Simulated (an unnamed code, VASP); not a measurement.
## HfBeC2N: VASP beside the unnamed code

```
Hf Be C N
1.0
     3.21342    0.00000    0.00000
     0.00000    4.82256    0.00000
    -0.16447    0.00000    6.42915
Hf Be C N
2 2 4 2
Direct
  0.58274 0.99822 0.21035
  0.58274 0.00178 0.71035
  0.05158 0.61168 0.47531
  0.05158 0.38832 0.97531
  0.79356 0.49545 0.24717
  0.79356 0.50455 0.74717
  0.50287 0.50740 0.10402
  0.50287 0.49260 0.60402
  0.07062 0.97051 0.46524
  0.07062 0.02949 0.96524
```

Change from the starting cell: the structure that the rattled cell fell into.

Alike in both runs: task single point; functional PBE; k mesh 6 × 4 × 4; occupations gaussian, width 0.1 eV; no spin polarisation.

```csv
,VASP,unnamed code
version,VASP 6.6.1,unnamed code
potentials or method,"VASP PAW PBE potentials, release 64 (Hf_pv, Be, C, N)","scalar-relativistic, plane waves, PAW"
plane-wave cutoff (eV),520,420
valence electrons in the cell,50,82
```

The unnamed code gave:

- gap on the k mesh at the Fermi level (eV): none
- pressure (GPa): -0.9
- traceless stress, the component that is largest in VASP (GPa): 1.40
- rms of the force components (eV/Å): 0.104

**Question.** Which values does VASP return?

**Answer.** gap on the k mesh at the Fermi level (eV): none; pressure (GPa): -1.8; traceless stress, the component that is largest in VASP (GPa): 1.28; rms of the force components (eV/Å): 0.110.

Atom by atom the forces differ by 0.031 eV/Å (rms over components). A gap of «none» marks a metal or a gap that the smearing closes. The functional is the same, so the differences come from potentials, cutoffs and numerics. VASP's potentials hold 50 valence electrons a cell and the unnamed code's 82, so a difference there can come from the potentials and not from the codes.

Neither program's run includes spin-orbit coupling.

Time and hardware:

- unnamed code: 13 s of wall time on 1 thread of an Intel Xeon Platinum 8488C (Sapphire Rapids), started by `dft run input.yaml --threads 1 --pin off --max-ram 2048MiB --backend cpu --events-out ev --progress --plain --runs-dir out`.

Each time is that of a single run on a host shared with other jobs, which can slow it. A run may also have computed things that aren't shown. The unnamed code was a development build.
